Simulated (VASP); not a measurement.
Write the native input for VASP 6.6.1 that does the following.

```
Task                   : single point
Functional             : PBEsol
Potentials or basis    : VASP PAW PBE potentials, release 64 (In_d, Ga_d, As)
Cutoff                 : 520 eV
k mesh                 : 12 × 12 × 10
Occupations            : gaussian, width 0.1 eV
Spin                   : no spin polarisation
Dipole correction      : no
Further INCAR settings : ALGO = Normal; EDIFF = 1e-06; NBANDS = 26
```

The structure of InGaAs2 lies in POSCAR:

```
InGaAs2
1.0
    4.1876035645      0.0000000000      0.0000000000
    0.0000000000      4.1876035645      0.0000000000
    0.0000000000      0.0000000000      5.7268779003
In Ga As
1 1 2
Direct
    0.0000000000      0.0000000000      0.5000000000
    0.5000000000      0.5000000000      0.0000000000
    0.5000000000      0.0000000000      0.7701847726
    0.0000000000      0.5000000000      0.2298152274
```

This cell differs from its parent crystal: uniaxial strain along c: -3.0 %, then relaxed in part.

The input as run:

INCAR

```
SYSTEM = InGaAs2
ALGO = Normal
EDIFF = 1E-6
ENCUT = 520
GGA = PS
ISIF = 2
ISMEAR = 0
LASPH = .TRUE.
LCHARG = .FALSE.
LREAL = .FALSE.
LWAVE = .FALSE.
NBANDS = 26
NELM = 100
PREC = Accurate
SIGMA = 0.1
```

KPOINTS

```
k-points
0
G
  12 12 10
  0 0 0
```

Potentials or basis: VASP PAW PBE potentials, release 64 (In_d, Ga_d, As).

Run with:

```bash
$ cat potpaw_PBE.64/In_d/POTCAR potpaw_PBE.64/Ga_d/POTCAR potpaw_PBE.64/As/POTCAR > POTCAR
$ mpirun -np 1 vasp_std > vasp.out
```

Results of the run:

* Pressure: 0.7 GPa
* Band gap on the k mesh: zero (filled and empty bands touch)

Caveat: the cell differs from its parent crystal (uniaxial strain along c: -3.0 %, then relaxed in part); semilocal functionals underestimate gaps, and a narrow one can read as zero; the PAW data sets were made with another functional, which shifts forces and pressure a little; spin-orbit coupling is left out, which moves the levels of the heavy elements.

Run time: 2.2 min on 1 thread of Intel(R) Xeon(R) 6975P-C (Granite Rapids), with other jobs on the host, peak memory 0.55 GiB.
